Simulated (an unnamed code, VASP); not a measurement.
## One calculation of ZnF2, two programs

```
CELL_PARAMETERS angstrom
4.54417 0.00000 0.00000
0.00000 4.68901 0.00000
0.00000 0.00000 3.09911
ATOMIC_POSITIONS crystal
Zn 0.00000 0.00000 0.00000
Zn 0.50000 0.50000 0.50000
F 0.27696 0.32810 0.00000
F 0.22304 0.82810 0.50000
F 0.72304 0.67190 0.00000
F 0.77696 0.17190 0.50000
```

Alike in both runs: task single point; functional PBEsol; k mesh 6 × 6 × 8; occupations gaussian, width 0.02 eV; no spin polarisation.

|  | VASP | unnamed code |
| --- | --- | --- |
| version | VASP 6.6.1 | unnamed code |
| potentials or method | VASP PAW PBE potentials, release 64 (Zn, F), cutoff 520 eV | scalar-relativistic, plane waves, PAW |
| valence electrons in the cell | 52 | 52 |

```csv
,VASP,unnamed code,unnamed code less VASP
gap on the k mesh at the Fermi level (eV),3.40,3.49,+0.089
least direct gap on the mesh (eV),3.40,3.49,+0.089
pressure (GPa),6.3,5.4,-0.86
"traceless stress, the component that is largest in VASP (GPa)",0.21,0.00,-0.211
rms of the force components (eV/Å),0.007,0.000,-0.0069
```

VASP's potentials were made for PBE, not for PBEsol. Atom by atom the forces differ by 0.007 eV/Å (rms over components). The functional is the same, so the differences come from potentials, cutoffs and numerics.

Run times:

|  | VASP | unnamed code |
| --- | --- | --- |
| wall time | not given | 17 s |
| run on | 1 core | 2 threads |
| processor | Intel Xeon Platinum 8488C (Sapphire Rapids) | AMD EPYC (Zen 3) |
| launch command | `mpirun -np 1 vasp_std > vasp.out` | `dft run input.yaml --threads 2 --pin off --max-ram 5120MiB --backend cpu --events-out ev --progress --plain --runs-dir out` |

Each time is that of a single run on a shared host, so it is rough. A run may also have computed things that aren't shown. The unnamed code was a development build. These times show the scale of the cost.
